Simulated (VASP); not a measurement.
# Ni (Fm-3m) in VASP: further runs

Ni is run at these levels: PBE; tasks: single point.

All numbers are computed with VASP 6.6.1; they aren't measurements. Logs are shortened: lines on timing, memory, paths and dates and some standing lists are left out, and cuts for length are marked.

## (1) The cell of the first run

The structure is cubic, space group Fm-3m (No. 225). Conventional cell: a = 3.529 Å, b = 3.529 Å, c = 3.529 Å, α = 90.00°, β = 90.00°, γ = 90.00°. Within 3.3 Å of Ni (site symmetry m-3m) lie 12 Ni at 2.50 Å.

## (2) Single point, PBE

INCAR reads:

```
SYSTEM = Ni
ALGO = Normal
EDIFF = 1E-6
ENCUT = 600
GGA = PE
GGA_COMPAT = .FALSE.
ISIF = 2
ISMEAR = -1
LASPH = .TRUE.
LCHARG = .TRUE.
LELF = .TRUE.
LREAL = .FALSE.
LVHAR = .TRUE.
LWAVE = .FALSE.
NBANDS = 11
NELM = 120
PREC = Accurate
SIGMA = 0.05
```

KPOINTS reads:

```
k-points
0
G
  12 12 12
  0 0 0
```

POSCAR reads:

```
Ni
1.0
    0.0000000000      1.7645800000      1.7645800000
    1.7645800000      0.0000000000      1.7645800000
    1.7645800000      1.7645800000      0.0000000000
Ni
1
Direct
    0.0000000000      0.0000000000      0.0000000000
```

Potentials or basis: VASP PAW PBE potentials, release 64 (Ni).

The run is started by

```console
> cat potpaw_PBE.64/Ni/POTCAR > POTCAR
> mpirun -np 1 vasp_std > vasp.out
```

OUTCAR:

```text
SYSTEM = Ni
   EDIFF = 1E-6
   ENCUT = 600
   GGA = PE
   ISIF = 2
   ISMEAR = -1
   LASPH = .TRUE.
   LREAL = .FALSE.
   NELM = 120
   PREC = Accurate

 ion  position               nearest neighbor table
   1  0.000  0.000  0.000-

  LATTYP: Found a face centered cubic cell.
 ALAT       =     3.5291600000

  Lattice vectors:

 A1 = (   0.0000000000,   1.7645800000,   1.7645800000)
 A2 = (   1.7645800000,   0.0000000000,   1.7645800000)
 A3 = (   1.7645800000,   1.7645800000,   0.0000000000)

Analysis of symmetry for initial positions (statically):
=====================================================================
 Subroutine PRICEL returns:
 Original cell was already a primitive cell.

 Routine SETGRP: Setting up the symmetry group for a
 face centered cubic supercell.

 Subroutine GETGRP returns: Found 48 space group operations
 (whereof 48 operations were pure point group operations)
 out of a pool of 48 trial point group operations.

The static configuration has the point symmetry O_h .

Analysis of symmetry for dynamics (positions and initial velocities):
=====================================================================
 Subroutine PRICEL returns:
 Original cell was already a primitive cell.

 Routine SETGRP: Setting up the symmetry group for a
 face centered cubic supercell.

 Subroutine GETGRP returns: Found 48 space group operations
 (whereof 48 operations were pure point group operations)
 out of a pool of 48 trial point group operations.

The dynamic configuration has the point symmetry O_h .

 Subroutine INISYM returns: Found 48 space group operations
 (whereof 48 operations are pure point group operations),
 and found     1 'primitive' translations

----------------------------------------------------------------------------------------

                                     Primitive cell

  volume of cell :      10.9889

  direct lattice vectors                    reciprocal lattice vectors
     0.000000000  1.764580000  1.764580000    -0.283353546  0.283353546  0.283353546
     1.764580000  0.000000000  1.764580000     0.283353546 -0.283353546  0.283353546
     1.764580000  1.764580000  0.000000000     0.283353546  0.283353546 -0.283353546

  length of vectors
     2.495492968  2.495492968  2.495492968     0.490782738  0.490782738  0.490782738

  position of ions in fractional coordinates (direct lattice)
     0.000000000  0.000000000  0.000000000

  ion indices of the primitive-cell ions
   primitive index   ion index
[... 73 lines left out ...]
   EDIFF  = 0.1E-05   stopping-criterion for ELM
   LREAL  =      F    real-space projection
   EDIFFG = 0.1E-04   stopping-criterion for IOM
   NSW    =      0    number of steps for IOM
   IBRION =     -1    ionic relax: 0-MD 1-quasi-New 2-CG
   NFREE  =      0    steps in history (QN), initial steepest desc. (CG)
   ISIF   =      2    stress and relaxation
   ISYM   =      2    0-nonsym 1-usesym 2-fastsym
   POTIM  = 0.5000    time-step for ionic-motion
   TEBEG  =    0.0;   TEEND  =   0.0 temperature during run
   PSTRESS=    0.0 pullay stress
   NELECT =      10.0000    total number of electrons
   NUPDOWN=      -1.0000    fix difference up-down
   EMIN   =  10.00;   EMAX   =-10.00  energy-range for DOS
   EFERMI =   0.00;   METHOD = LEGACY
   ISMEAR =    -1;   SIGMA  =   0.05  broadening in eV -4-tet -1-fermi 0-gaus
   EFERMI_NEDOS =   21; number of points for ismear=-14 and -15
   IALGO  =     38    algorithm
   IMIX   =      4    mixing-type and parameters
     AMIX     =   0.40;   BMIX     =  1.00
     AMIX_MAG =   1.60;   BMIX_MAG =  1.00
  volume/ion in A,a.u.               =      10.99        74.16
  Fermi-wavevector in a.u.,A,eV,Ry     =   1.586439  2.997936 34.243005  2.516790
  Thomas-Fermi vector in A             =   2.685750
   LORBIT       =      0    0 simple, 1 ext, 2 COOP (PROOUT), +10 PAW based schemes
   GGA     = PE    functional components
   LHFCALC =     F    Hartree Fock is set to
   AEXX    =    0.0000 exact exchange contribution
   IVDW    =     0    specifies the selected vdW correction
   LEPSILON=     F    determine dielectric tensor
   LRPA    =     F    only Hartree local field effects (RPA)
 non-spin polarized calculation
  energy-cutoff  :      600.00
  volume of cell :       10.99
 maximum number of plane-waves:       380
   NGX =  9   NGY =  9   NGZ =  9

 number of electron      10.0000010 magnetization

 Free energy of the ion-electron system (eV)
  ---------------------------------------------------
  ext. energy  EPLUGINS =         0.00000000
  ---------------------------------------------------
  free energy    TOTEN  =        -5.43153618 eV

  energy without entropy =       -5.40364092  energy(sigma->0) =       -5.41758855

 E-fermi :   9.0388     XC(G=0): -13.1949

 val. band max:        9.0361290549   @ k =   0.5000   0.0833   0.0000
 cond. band min:       9.0547495319   @ k =   0.5000   0.1667   0.0000
 fundamental gap:      0.0186204770
 Fermi energy:         9.0388035854

 k-point     1 :       0.0000    0.0000    0.0000
  band No.  band energies     occupation
      1       0.2768      2.00000
      2       7.2235      2.00000
      3       7.2235      2.00000
      4       7.2235      2.00000
      5       8.3040      2.00000
      6       8.3040      2.00000
      7      32.7911      0.00000
      8      36.6488      0.00000
      9      36.6488      0.00000
     10      36.6488      0.00000
     11      39.6181      0.00000
[... 309 lines left out ...]
 k-point    24 :      -0.4167    0.1667    0.0000
  band No.  band energies     occupation
      1       5.2496      2.00000
      2       6.7102      2.00000
      3       7.3167      2.00000
      4       7.5478      2.00000
      5       8.8997      1.88345
      6      11.5607      0.00000
      7      15.5054      0.00000
      8      25.9072      0.00000
      9      30.6445      0.00000
     10      31.8371      0.00000
     11      40.9646      0.00000

 [... further k-points ...]
[... 5 lines left out ...]
  --------------------------------------------------------------------------------------
  -------------------------------------------------------------------------------------
  Total       -0.2072958     -0.2072958     -0.2072958      0.0000000      0.0000000      0.0000000
  in kB      -30.2236604    -30.2236604    -30.2236604      0.0000000      0.0000000      0.0000000
  external PRESSURE =     -30.2236604 kB  Pullay stress =       0.0000000 kB

 VOLUME and BASIS-vectors are now :
 -----------------------------------------------------------------------------
  energy-cutoff  :      600.00
  volume of cell :       10.99
      direct lattice vectors                 reciprocal lattice vectors
     0.000000000  1.764580000  1.764580000    -0.283353546  0.283353546  0.283353546
     1.764580000  0.000000000  1.764580000     0.283353546 -0.283353546  0.283353546
     1.764580000  1.764580000  0.000000000     0.283353546  0.283353546 -0.283353546

 POSITION                                       TOTAL-FORCE (eV/Angst)
 -----------------------------------------------------------------------------------
      0.00000      0.00000      0.00000         0.000000      0.000000     -0.000000
 -----------------------------------------------------------------------------------
    total drift:                                0.000000      0.000000      0.000000

  FREE ENERGIE OF THE ION-ELECTRON SYSTEM (eV)
  ---------------------------------------------------
  free  energy   TOTEN  =        -5.4315361806 eV

  energy  without entropy=       -5.4036409238  energy(sigma->0) =       -5.41758855
```

OSZICAR:

```text
N       E                     dE             d eps       ncg     rms          rms(c)
DAV:   1     0.315717116194E+02    0.31572E+02   -0.53592E+03  1632   0.138E+03
DAV:   2    -0.534091870302E+01   -0.36913E+02   -0.34927E+02  1650   0.185E+02
DAV:   3    -0.646107686851E+01   -0.11202E+01   -0.11116E+01  1816   0.358E+01
DAV:   4    -0.647210636339E+01   -0.11029E-01   -0.11027E-01  1747   0.321E+00
DAV:   5    -0.647237427946E+01   -0.26792E-03   -0.26791E-03  1830   0.470E-01    0.960E+00
DAV:   6    -0.579944856069E+01    0.67293E+00   -0.15675E+01  1899   0.551E+01    0.593E+00
DAV:   7    -0.544906961856E+01    0.35038E+00   -0.28289E+00  1875   0.218E+01    0.163E+00
DAV:   8    -0.543344735719E+01    0.15622E-01   -0.21179E-02  2197   0.141E+00    0.479E-01
DAV:   9    -0.543152376793E+01    0.19236E-02   -0.30305E-03  2356   0.412E-01    0.832E-02
DAV:  10    -0.543153820552E+01   -0.14438E-04   -0.22623E-05  1695   0.635E-02    0.329E-02
DAV:  11    -0.543153613520E+01    0.20703E-05   -0.26042E-07  1266   0.614E-03    0.266E-03
DAV:  12    -0.543153618060E+01   -0.45402E-07   -0.49220E-08   891   0.200E-03
   1 F= -.54315362E+01 E0= -.54175886E+01  d E =-.278953E-01
```

stdout:

```text
POSCAR found type information on POSCAR Ni
 POSCAR found :  1 types and       1 ions
 scaLAPACK will be used
 LDA part: xc-table for (Slater+PW92), standard interpolation
 POSCAR, INCAR and KPOINTS ok, starting setup
 FFT: planning ... GRIDC
 FFT: planning ... GRID_SOFT
 FFT: planning ... GRID
 WAVECAR not read
 entering main loop
```

Wall time 8.4 s (1 thread of Intel Xeon Platinum 8559C (Emerald Rapids), shared host); peak memory 0.12 GiB.

Results:

- Free energy: -5.4315 eV
- Pressure: -3.0 GPa
- Band gap on the k mesh: zero (band 5 reaches 9.21 eV, above the bottom of band 6 at 8.26 eV)

Levels at points of the mesh, in eV from the Fermi level:
| k point | band 3 | band 4 | band 5 | band 6 | band 7 | band 8 |
| --- | --- | --- | --- | --- | --- | --- |
| (0.00, 0.00, 0.00) | -1.82 | -1.82 | -0.73 | -0.73 | 23.75 | 27.61 |
| (0.50, 0.00, 0.00) | -1.86 | -0.11 | -0.01 | -0.01 | 6.01 | 22.25 |
| (0.50, 0.50, 0.00) | -0.02 | 0.17 | 0.17 | 2.62 | 9.46 | 14.93 |

Caveat: the run has no spin polarisation. Spin polarisation is off, so any magnetic state and its effect on volume and gap are missing.

## (3) Single point, PBE

INCAR reads:

```
  PREC = Accurate
  ENCUT = 600
  EDIFF = 1E-6
  ISMEAR = -1
  SIGMA = 0.05
  LREAL = F
  LASPH = T
  NELM = 120
  ALGO = Normal
  ISIF = 2
  LWAVE = F
  LCHARG = F
  GGA = PE
  NBANDS = 11
  GGA_COMPAT = F
```

KPOINTS reads:

```
Automatic mesh
0
Gamma
  12 12 12
```

POSCAR is that of step 2.

Potentials or basis: VASP PAW PBE potentials, release 64 (Ni).

The run is started by

```console
> cat potpaw_PBE.64/Ni/POTCAR > POTCAR
> mpirun -np 1 vasp_std > vasp.out
```

OUTCAR:

```text
PREC = Accurate
   ENCUT = 600
   EDIFF = 1E-6
   ISMEAR = -1
   LREAL = F
   LASPH = T
   NELM = 120
   ISIF = 2
   GGA = PE

 ion  position               nearest neighbor table
   1  0.000  0.000  0.000-

  LATTYP: Found a face centered cubic cell.
 ALAT       =     3.5291600000

  Lattice vectors:

 A1 = (   0.0000000000,   1.7645800000,   1.7645800000)
 A2 = (   1.7645800000,   0.0000000000,   1.7645800000)
 A3 = (   1.7645800000,   1.7645800000,   0.0000000000)

Analysis of symmetry for initial positions (statically):
=====================================================================
 Subroutine PRICEL returns:
 Original cell was already a primitive cell.

 Routine SETGRP: Setting up the symmetry group for a
 face centered cubic supercell.

 Subroutine GETGRP returns: Found 48 space group operations
 (whereof 48 operations were pure point group operations)
 out of a pool of 48 trial point group operations.

The static configuration has the point symmetry O_h .

Analysis of symmetry for dynamics (positions and initial velocities):
[... 158 lines left out ...]
 val. band max:        9.0361290549   @ k =   0.5000   0.0833   0.0000
 cond. band min:       9.0547495319   @ k =   0.5000   0.1667   0.0000
 fundamental gap:      0.0186204770
 Fermi energy:         9.0388035854

 k-point     1 :       0.0000    0.0000    0.0000
  band No.  band energies     occupation
      1       0.2768      2.00000
      2       7.2235      2.00000
      3       7.2235      2.00000
      4       7.2235      2.00000
      5       8.3040      2.00000
      6       8.3040      2.00000
      7      32.7911      0.00000
      8      36.6488      0.00000
      9      36.6488      0.00000
     10      36.6488      0.00000
     11      39.6181      0.00000
[... 309 lines left out ...]
 k-point    24 :      -0.4167    0.1667    0.0000
  band No.  band energies     occupation
      1       5.2496      2.00000
      2       6.7102      2.00000
      3       7.3167      2.00000
      4       7.5478      2.00000
      5       8.8997      1.88345
      6      11.5607      0.00000
      7      15.5054      0.00000
      8      25.9072      0.00000
      9      30.6445      0.00000
     10      31.8371      0.00000
     11      40.9646      0.00000

 [... further k-points ...]
[... 5 lines left out ...]
  --------------------------------------------------------------------------------------
  -------------------------------------------------------------------------------------
  Total       -0.2072958     -0.2072958     -0.2072958      0.0000000      0.0000000      0.0000000
  in kB      -30.2236604    -30.2236604    -30.2236604      0.0000000      0.0000000      0.0000000
  external PRESSURE =     -30.2236604 kB  Pullay stress =       0.0000000 kB

 VOLUME and BASIS-vectors are now :
 -----------------------------------------------------------------------------
  energy-cutoff  :      600.00
  volume of cell :       10.99
      direct lattice vectors                 reciprocal lattice vectors
     0.000000000  1.764580000  1.764580000    -0.283353546  0.283353546  0.283353546
     1.764580000  0.000000000  1.764580000     0.283353546 -0.283353546  0.283353546
     1.764580000  1.764580000  0.000000000     0.283353546  0.283353546 -0.283353546

 POSITION                                       TOTAL-FORCE (eV/Angst)
 -----------------------------------------------------------------------------------
      0.00000      0.00000      0.00000         0.000000      0.000000     -0.000000
 -----------------------------------------------------------------------------------
    total drift:                                0.000000      0.000000      0.000000

  FREE ENERGIE OF THE ION-ELECTRON SYSTEM (eV)
  ---------------------------------------------------
  free  energy   TOTEN  =        -5.4315361806 eV

  energy  without entropy=       -5.4036409238  energy(sigma->0) =       -5.41758855
```

OSZICAR:

```text
N       E                     dE             d eps       ncg     rms          rms(c)
DAV:   1     0.315717116194E+02    0.31572E+02   -0.53592E+03  1632   0.138E+03
DAV:   2    -0.534091870302E+01   -0.36913E+02   -0.34927E+02  1650   0.185E+02
DAV:   3    -0.646107686851E+01   -0.11202E+01   -0.11116E+01  1816   0.358E+01
DAV:   4    -0.647210636339E+01   -0.11029E-01   -0.11027E-01  1747   0.321E+00
DAV:   5    -0.647237427946E+01   -0.26792E-03   -0.26791E-03  1830   0.470E-01    0.960E+00
DAV:   6    -0.579944856069E+01    0.67293E+00   -0.15675E+01  1899   0.551E+01    0.593E+00
DAV:   7    -0.544906961856E+01    0.35038E+00   -0.28289E+00  1875   0.218E+01    0.163E+00
DAV:   8    -0.543344735719E+01    0.15622E-01   -0.21179E-02  2197   0.141E+00    0.479E-01
DAV:   9    -0.543152376793E+01    0.19236E-02   -0.30305E-03  2356   0.412E-01    0.832E-02
DAV:  10    -0.543153820552E+01   -0.14438E-04   -0.22623E-05  1695   0.635E-02    0.329E-02
DAV:  11    -0.543153613520E+01    0.20703E-05   -0.26042E-07  1266   0.614E-03    0.266E-03
DAV:  12    -0.543153618060E+01   -0.45402E-07   -0.49220E-08   891   0.200E-03
   1 F= -.54315362E+01 E0= -.54175886E+01  d E =-.278953E-01
```

It took 6.7 s on 1 thread of Intel Xeon Platinum 8559C (Emerald Rapids), shared host; peak memory 0.13 GiB.

Results:

- Free energy: -5.4315 eV
- Pressure: -3.0 GPa
- Band gap on the k mesh: zero (band 5 reaches 9.21 eV, above the bottom of band 6 at 8.26 eV)

Caveat: the run has no spin polarisation.
